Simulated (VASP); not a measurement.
# CuO in VASP: notebook

Runs on CuO. Level: PBE. Tasks: single point.

Everything below comes from runs of VASP 6.6.1. Logs are shortened: lines on timing, memory, paths and dates and some standing lists are left out, and cuts for length are marked.

### Step 1. The cell of the first run

The typed cell holds 4 atoms: a = 2.946 Å, b = 2.946 Å, c = 5.160 Å, α = 90.00°, β = 90.00°, γ = 89.99°.

### Step 2. Single point, PBE

INCAR

```
SYSTEM = CuO
ALGO = Normal
EDIFF = 1E-6
ENCUT = 600
GGA = PE
GGA_COMPAT = .False.
ISIF = 2
ISMEAR = -1
LASPH = .True.
LCHARG = .False.
LREAL = .False.
LWAVE = .False.
NBANDS = 25
NELM = 120
PREC = Accurate
SIGMA = 0.15
```

KPOINTS

```
k-points
0
Gamma
  14 14 8
  0 0 0
```

POSCAR

```
CuO
1.0
    2.0772878191     -2.0832327248      0.1629551093
    2.0772803320      2.0832337643      0.1629543542
   -0.4029829907     -0.0000035009      5.1445824339
Cu O
2 2
Direct
    0.0000000000      0.5000000000      0.0000000000
    0.5000000000      0.0000000000      0.5000000000
    0.4999745585      0.5000250584      0.2499999449
    0.5000254415      0.4999749416      0.7500000551
```

Potentials or basis: VASP PAW PBE potentials, release 64 (Cu, O).

On the command line:

```sh
$ cat potpaw_PBE.64/Cu/POTCAR potpaw_PBE.64/O/POTCAR > POTCAR
$ mpirun -np 1 vasp_std > vasp.out
```

OUTCAR:

```text
SYSTEM = CuO
   EDIFF = 1E-6
   ENCUT = 600
   GGA = PE
   ISIF = 2
   ISMEAR = -1
   LASPH = .True.
   LREAL = .False.
   NELM = 120
   PREC = Accurate

 ion  position               nearest neighbor table
   1  0.000  0.500  0.000-   4 1.96   3 1.96   4 1.96   3 1.96
   2  0.500  0.000  0.500-   3 1.96   4 1.96   4 1.96   3 1.96
   3  0.500  0.500  0.250-   2 1.96   1 1.96   2 1.96   1 1.96
   4  0.500  0.500  0.750-   2 1.96   1 1.96   2 1.96   1 1.96

  LATTYP: Found a base centered monoclinic cell.
 ALAT       =     4.1673317003
 B/A-ratio  =     0.9997923824
 C/A-ratio  =     1.2382843039
 COS(beta)  =    -0.0001138256

  Lattice vectors:

 A1 = (  -2.0772878191,   2.0832327248,  -0.1629551093)
 A2 = (  -2.0772803320,  -2.0832337643,  -0.1629543542)
 A3 = (  -0.4029829907,  -0.0000035009,   5.1445824339)

Analysis of symmetry for initial positions (statically):
=====================================================================
 Subroutine PRICEL returns:
 Original cell was already a primitive cell.

 Routine SETGRP: Setting up the symmetry group for a
 base centered monoclinic supercell.

 Subroutine GETGRP returns: Found  4 space group operations
 (whereof  2 operations were pure point group operations)
 out of a pool of  4 trial point group operations.

The static configuration has the point symmetry S_2 .
 The point group associated with its full space group is C_2h.

Analysis of symmetry for dynamics (positions and initial velocities):
=====================================================================
 Subroutine PRICEL returns:
 Original cell was already a primitive cell.

 Routine SETGRP: Setting up the symmetry group for a
 base centered monoclinic supercell.

 Subroutine GETGRP returns: Found  4 space group operations
 (whereof  2 operations were pure point group operations)
 out of a pool of  4 trial point group operations.

The dynamic configuration has the point symmetry S_2 .
 The point group associated with its full space group is C_2h.

 Subroutine INISYM returns: Found  4 space group operations
 (whereof  2 operations are pure point group operations),
 and found     1 'primitive' translations

----------------------------------------------------------------------------------------

                                     Primitive cell

  volume of cell :      44.7996

  direct lattice vectors                    reciprocal lattice vectors
     2.077287819 -2.083232725  0.162955109     0.239228963 -0.240011097  0.018739006
     2.077280332  2.083233764  0.162954354     0.239228818  0.240011964  0.018739322
    -0.402982991 -0.000003501  5.144582434    -0.015155158  0.000000008  0.193192109

  length of vectors
     2.946444915  2.946440330  5.160341433     0.339392065  0.339392593  0.193785628

  position of ions in fractional coordinates (direct lattice)
     0.000000000  0.500000000  0.000000000
     0.500000000  1.000000000  0.500000000
     0.499974558  0.500025058  0.249999945
     0.500025442  0.499974942  0.750000055

  ion indices of the primitive-cell ions
   primitive index   ion index
                 1           1
                 2           2
                 3           3
                 4           4

----------------------------------------------------------------------------------------

 KPOINTS: k-points

Automatic generation of k-mesh.
 Grid dimensions read from file:
 generate k-points for:   14   14    8

 Generating k-lattice:

  Cartesian coordinates                     Fractional coordinates (reciprocal lattice)
     0.017087783 -0.017143650  0.001338500     0.071428571  0.000000000 -0.000000000
     0.017087773  0.017143712  0.001338523    -0.000000000  0.071428571  0.000000000
    -0.001894395  0.000000001  0.024149014    -0.000000000  0.000000000  0.125000000

  Length of vectors
     0.024242290  0.024242328  0.024223204

  Shift w.r.t. Gamma in fractional coordinates (k-lattice)
     0.000000000  0.000000000  0.000000000

 Subroutine IBZKPT returns following result:
 ===========================================

 Found    429 irreducible k-points:

 Following reciprocal coordinates:
            Coordinates               Weight
  0.000000  0.000000  0.000000      1.000000
  0.071429 -0.000000  0.000000      4.000000
  0.142857 -0.000000  0.000000      4.000000
  0.214286 -0.000000 -0.000000      4.000000
  0.285714  0.000000 -0.000000      4.000000
  0.357143 -0.000000 -0.000000      4.000000
[... 16 lines left out ...]
  0.214286  0.142857  0.000000      4.000000
  0.285714  0.142857  0.000000      4.000000
 [... further k-points ...]
   k-points           NKPTS =    429   k-points in BZ     NKDIM =    429   number of bands    NBANDS=     25
   number of dos      NEDOS =    301   number of ions     NIONS =      4
   total plane-waves  NPLWV =  24192
   dimension x,y,z NGX =    24 NGY =   24 NGZ =   42
   dimension x,y,z NGXF=    48 NGYF=   48 NGZF=   84
   ions per type =               2   2
   NGX,Y,Z   is equivalent  to a cutoff of  13.54, 13.54, 13.53 a.u.
   NGXF,Y,Z  is equivalent  to a cutoff of  27.08, 27.08, 27.06 a.u.
 SYSTEM =  CuO
   PREC   = accura    normal or accurate (medium, high low for compatibility)
   ISTART =      0    job   : 0-new  1-cont  2-samecut
   ICHARG =      2    charge: 1-file 2-atom 10-const
   ISPIN  =      1    spin polarized calculation?
   LNONCOLLINEAR =      F non collinear calculations
   LSORBIT =      F    spin-orbit coupling
   LASPH  =      T    aspherical Exc in radial PAW
   ENCUT  =  600.0 eV  44.10 Ry    6.64 a.u.   5.88  5.88 10.31*2*pi/ulx,y,z
   NELM   =    120;   NELMIN=  2; NELMDL= -5     # of ELM steps
   EDIFF  = 0.1E-05   stopping-criterion for ELM
   LREAL  =      F    real-space projection
   EDIFFG = 0.1E-04   stopping-criterion for IOM
   NSW    =      0    number of steps for IOM
   IBRION =     -1    ionic relax: 0-MD 1-quasi-New 2-CG
   NFREE  =      0    steps in history (QN), initial steepest desc. (CG)
   ISIF   =      2    stress and relaxation
   ISYM   =      2    0-nonsym 1-usesym 2-fastsym
   POTIM  = 0.5000    time-step for ionic-motion
   TEBEG  =    0.0;   TEEND  =   0.0 temperature during run
   PSTRESS=    0.0 pullay stress
   NELECT =      34.0000    total number of electrons
   NUPDOWN=      -1.0000    fix difference up-down
   EMIN   =  10.00;   EMAX   =-10.00  energy-range for DOS
   EFERMI =   0.00;   METHOD = LEGACY
   ISMEAR =    -1;   SIGMA  =   0.15  broadening in eV -4-tet -1-fermi 0-gaus
   EFERMI_NEDOS =   21; number of points for ismear=-14 and -15
   IALGO  =     38    algorithm
   IMIX   =      4    mixing-type and parameters
     AMIX     =   0.40;   BMIX     =  1.00
     AMIX_MAG =   1.60;   BMIX_MAG =  1.00
  volume/ion in A,a.u.               =      11.20        75.58
  Fermi-wavevector in a.u.,A,eV,Ry     =   1.493286  2.821901 30.339675  2.229903
  Thomas-Fermi vector in A             =   2.605706
   LORBIT       =      0    0 simple, 1 ext, 2 COOP (PROOUT), +10 PAW based schemes
   GGA     = PE    functional components
   LHFCALC =     F    Hartree Fock is set to
   AEXX    =    0.0000 exact exchange contribution
   IVDW    =     0    specifies the selected vdW correction
   LEPSILON=     F    determine dielectric tensor
   LRPA    =     F    only Hartree local field effects (RPA)
 non-spin polarized calculation
  energy-cutoff  :      600.00
  volume of cell :       44.80
 maximum number of plane-waves:      1536
   NGX = 11   NGY = 11   NGZ = 21

 number of electron      34.0000002 magnetization

 Free energy of the ion-electron system (eV)
  ---------------------------------------------------
  ext. energy  EPLUGINS =         0.00000000
  ---------------------------------------------------
  free energy    TOTEN  =       -19.81986469 eV

  energy without entropy =      -19.65113029  energy(sigma->0) =      -19.73549749

 E-fermi :   4.7605     XC(G=0): -11.2561

 val. band max:        4.7531756691   @ k =  -0.0714  -0.1429   0.2500
 cond. band min:       4.7628208694   @ k =  -0.4286   0.0714   0.1250
 fundamental gap:      0.0096452003
 Fermi energy:         4.7604979213

 k-point     1 :       0.0000    0.0000    0.0000
  band No.  band energies     occupation
      1     -14.9341      2.00000
      2     -13.6483      2.00000
      3      -3.2337      2.00000
      4      -0.5916      2.00000
      5      -0.5912      2.00000
      6       1.0755      2.00000
[... 17 lines left out ...]
     24      19.1815      0.00000
     25      19.4903      0.00000

 k-point     2 :       0.0714   -0.0000    0.0000
  band No.  band energies     occupation
      1     -14.9078      2.00000
      2     -13.6403      2.00000
      3      -3.1870      2.00000
      4      -0.6159      2.00000
      5      -0.5780      2.00000
      6       0.7756      2.00000
[... 17 lines left out ...]
     24      19.2657      0.00000
     25      19.5234      0.00000

 k-point     3 :       0.1429   -0.0000    0.0000
  band No.  band energies     occupation
      1     -14.8331      2.00000
      2     -13.6179      2.00000
      3      -3.0535      2.00000
      4      -0.6758      2.00000
      5      -0.5402      2.00000
      6       0.1478      2.00000
[... 17 lines left out ...]
     24      19.4785      0.00000
     25      19.5572      0.00000

 k-point     4 :       0.2143   -0.0000   -0.0000
  band No.  band energies     occupation
      1     -14.7221      2.00000
      2     -13.5852      2.00000
      3      -2.8524      2.00000
      4      -0.7391      2.00000
      5      -0.5535      2.00000
      6      -0.4845      2.00000
[... 17 lines left out ...]
     24      19.4369      0.00000
     25      19.6537      0.00000
[... 477 lines left out ...]
 k-point    22 :       0.1429    0.1429   -0.0000
  band No.  band energies     occupation
      1     -14.7339      2.00000
      2     -13.5890      2.00000
      3      -2.8724      2.00000
      4      -0.6600      2.00000
      5      -0.5786      2.00000
      6       0.0302      2.00000
[... 17 lines left out ...]
     24      17.5838      0.00000
     25      19.7720      0.00000

 k-point    23 :       0.2143    0.1429    0.0000
  band No.  band energies     occupation
      1     -14.6249      2.00000
      2     -13.5580      2.00000
      3      -2.6697      2.00000
      4      -0.6984      2.00000
      5      -0.5346      2.00000
      6      -0.5290      2.00000
[... 17 lines left out ...]
     24      17.3204      0.00000
     25      19.7933      0.00000

 k-point    24 :       0.2857    0.1429    0.0000
  band No.  band energies     occupation
      1     -14.4992      2.00000
      2     -13.5233      2.00000
      3      -2.4314      2.00000
      4      -1.1512      2.00000
      5      -0.7173      2.00000
      6      -0.4724      2.00000
[... 17 lines left out ...]
     24      17.5943      0.00000
     25      19.4738      0.00000

 [... further k-points ...]

------------------------ aborting loop because EDIFF is reached ----------------------------------------

  FORCE on cell =-STRESS in cart. coord.  units (eV):
  Direction    XX          YY          ZZ          XY          YZ          ZX
  --------------------------------------------------------------------------------------
  -------------------------------------------------------------------------------------
  Total        0.1284926      0.1286040      0.2197953     -0.0000002     -0.0000002     -0.0077605
  in kB        4.5953036      4.5992872      7.8605813     -0.0000067     -0.0000061     -0.2775415
  external PRESSURE =       5.6850574 kB  Pullay stress =       0.0000000 kB

 VOLUME and BASIS-vectors are now :
 -----------------------------------------------------------------------------
  energy-cutoff  :      600.00
  volume of cell :       44.80
      direct lattice vectors                 reciprocal lattice vectors
     2.077287819 -2.083232725  0.162955109     0.239228963 -0.240011097  0.018739006
     2.077280332  2.083233764  0.162954354     0.239228818  0.240011964  0.018739322
    -0.402982991 -0.000003501  5.144582434    -0.015155158  0.000000008  0.193192109

 POSITION                                       TOTAL-FORCE (eV/Angst)
 -----------------------------------------------------------------------------------
      1.03864      1.04162      0.08148        -0.000000      0.000000      0.000000
      0.83715     -1.04162      2.65377        -0.000000      0.000000      0.000000
      1.97654      0.00010      1.44910        -0.000000      0.000087     -0.000000
      1.77505     -0.00011      4.02139         0.000000     -0.000087      0.000000
 -----------------------------------------------------------------------------------
    total drift:                                0.000000      0.000000     -0.000000

  FREE ENERGIE OF THE ION-ELECTRON SYSTEM (eV)
  ---------------------------------------------------
  free  energy   TOTEN  =       -19.8198646920 eV

  energy  without entropy=      -19.6511302944  energy(sigma->0) =      -19.73549749
```

It took 15 min on 1 thread of Oxide Virtual Turin-like, shared host; peak memory 0.53 GiB.

Results:

```yaml
Free_energy: -19.8199 eV
Pressure: 0.6 GPa
Band_gap_on_the_k_mesh: zero (bands 17 and 18 overlap by 1.19 eV)
```

Caveat: semilocal functionals often make such compounds metallic where correlation or magnetic order opens a gap, which also shifts bond lengths. With open d or f shells a metallic result of PBE can be an artefact of self-interaction; +U or a hybrid may open a gap.

### Step 3. Single point, PBE (11.53 Å³/atom)

This run uses another cell than the first one, of 11.53 Å³/atom.

INCAR

```
PREC = Accurate
ENCUT = 600
EDIFF = 1E-6
ISMEAR = 0
SIGMA = 0.1
LREAL = False
LASPH = True
NELM = 120
ALGO = Normal
ISIF = 2
LWAVE = False
LCHARG = False
GGA = PE
NBANDS = 25
GGA_COMPAT = False
```

KPOINTS

```
regular mesh
0
Gamma
  14 14 8
```

POSCAR

```
CuO
1.0
    2.1067687820     -2.1128758074      0.1652544798
    2.1067637259      2.1128794292      0.1652541751
   -0.4034492754     -0.0000032408      5.1502434132
Cu O
2 2
Direct
    0.0000000000      0.5000000000      0.0000000000
    0.5000000000      0.0000000000      0.5000000000
    0.4999789698      0.5000207190      0.2500000671
    0.5000210302      0.4999792810      0.7499999329
```

Potentials or basis: VASP PAW PBE potentials, release 64 (Cu, O).

On the command line:

```sh
$ cat potpaw_PBE.64/Cu/POTCAR potpaw_PBE.64/O/POTCAR > POTCAR
$ mpirun -np 1 vasp_std > vasp.out
```

Run time: 14 min. Hardware: 1 thread of Oxide Virtual Turin-like, shared host; peak memory 0.53 GiB.

The run converged. Its results:

* Free energy: -19.7302 eV
* Pressure: -3.3 GPa
* Band gap on the k mesh: zero (bands 17 and 18 overlap by 1.19 eV)

Stress tensor (GPa, compression positive):
```
-3.40  0.00 -0.02
 0.00 -3.40  0.00
-0.02  0.00 -3.11
```

Levels at points of the mesh, in eV from the Fermi level:
| k point | band 14 | band 15 | band 16 | band 17 | band 18 | band 19 | band 20 | band 21 |
| --- | --- | --- | --- | --- | --- | --- | --- | --- |
| (0.00, 0.00, 0.00) | -2.24 | -2.20 | -1.81 | 0.65 | 0.65 | 1.30 | 6.03 | 7.15 |
| (0.50, 0.00, 0.00) | -1.81 | -1.53 | -1.45 | 0.20 | 0.46 | 3.85 | 5.70 | 6.25 |
| (0.50, 0.50, 0.00) | -2.29 | -1.60 | -1.19 | -1.19 | 1.06 | 2.22 | 7.22 | 9.57 |
| (0.00, 0.00, 0.50) | -2.17 | -1.51 | -1.51 | 0.11 | 0.11 | 3.36 | 3.36 | 11.51 |
| (0.50, 0.00, 0.50) | -2.26 | -1.96 | -1.78 | -0.22 | 0.65 | 4.37 | 5.74 | 8.16 |
| (0.50, 0.50, 0.50) | -1.81 | -1.40 | -1.40 | -0.54 | -0.54 | 4.05 | 4.05 | 10.06 |

Caveat: the cell stands under tension; semilocal functionals often make such compounds metallic where correlation or magnetic order opens a gap, which also shifts bond lengths.

### Step 4. Single point, PBE (11.87 Å³/atom)

This run uses another cell than the first one, of 11.87 Å³/atom.

INCAR

```
PREC     = Accurate       # precision mode
ENCUT    = 600            # plane-wave cutoff, eV
EDIFF    = 1E-6           # SCF threshold, eV
ISMEAR   = 0              # smearing method
SIGMA    = 0.1            # smearing width, eV
LREAL    = False          # projectors in reciprocal space
LASPH    = True           # aspherical terms in the spheres
NELM     = 120            # most SCF steps
ALGO     = Normal         # electronic algorithm
ISIF     = 2              # what is computed and relaxed
LWAVE    = False          # write WAVECAR
LCHARG   = False          # write CHGCAR
GGA      = PE             # functional
NBANDS   = 25             # bands
GGA_COMPAT= False
```

KPOINTS is that of step 3.

POSCAR

```
CuO
1.0
    2.1338495108     -2.1402361359      0.1673282295
    2.1338450166      2.1402405353      0.1673292705
   -0.4048068639     -0.0000016814      5.1660862003
Cu O
2 2
Direct
    0.0000000000      0.5000000000      0.0000000000
    0.5000000000      0.0000000000      0.5000000000
    0.4999899773      0.5000100227      0.2500000000
    0.5000100227      0.4999899773      0.7500000000
```

On the command line:

```sh
$ cat potpaw_PBE.64/Cu/POTCAR potpaw_PBE.64/O/POTCAR > POTCAR
$ mpirun -np 1 vasp_std > vasp.out
```

It took 14 min on 1 thread of Oxide Virtual Turin-like, shared host; peak memory 0.54 GiB.

It converged, with:

- Free energy: -19.6903 eV
- Pressure: -6.6 GPa
- Band gap on the k mesh: zero (bands 17 and 18 overlap by 1.19 eV)

Stress tensor (GPa, compression positive):
```
-6.69  0.00 -0.02
 0.00 -6.69  0.00
-0.02  0.00 -6.44
```

Levels at points of the mesh, in eV from the Fermi level:
```tsv
k point	band 15	band 16	band 17	band 18	band 19	band 20
(0.00, 0.00, 0.00)	-2.07	-1.72	0.64	0.64	1.24	5.99
(0.50, 0.00, 0.00)	-1.48	-1.40	0.19	0.46	3.95	5.59
(0.50, 0.50, 0.00)	-1.59	-1.16	-1.16	1.02	2.29	7.24
(0.00, 0.00, 0.50)	-1.47	-1.47	0.12	0.12	3.29	3.29
(0.50, 0.00, 0.50)	-1.90	-1.73	-0.24	0.63	4.40	5.65
(0.50, 0.50, 0.50)	-1.37	-1.37	-0.56	-0.56	4.09	4.09
```

Caveat: the cell stands under tension; semilocal functionals often make such compounds metallic where correlation or magnetic order opens a gap, which also shifts bond lengths. With open d or f shells a metallic result of PBE can be an artefact of self-interaction; +U or a hybrid may open a gap.

### Step 5. Summary

| cell | smearing | gap on the mesh (eV) | pressure (GPa) |
| --- | --- | --- | --- |
| a = 2.946, b = 2.946, c = 5.160 Å, 4 atoms | fermi-dirac 0.15 eV | none | 0.6 |
| a = 2.988, b = 2.988, c = 5.166 Å, 4 atoms | gaussian 0.1 eV | none | -3.3 |
| a = 3.027, b = 3.027, c = 5.182 Å, 4 atoms | gaussian 0.1 eV | none | -6.6 |

Alike in all rows: task single point; level PBE; potentials or basis VASP PAW PBE potentials, release 64 (Cu, O); no spin polarisation; k mesh 14 × 14 × 8; cutoff (eV) 600.

Caveats: semilocal functionals often make such compounds metallic where correlation or magnetic order opens a gap, which also shifts bond lengths; the cell stands under tension (at least some runs).

Absolute energies hang on the potentials; compare differences alone.
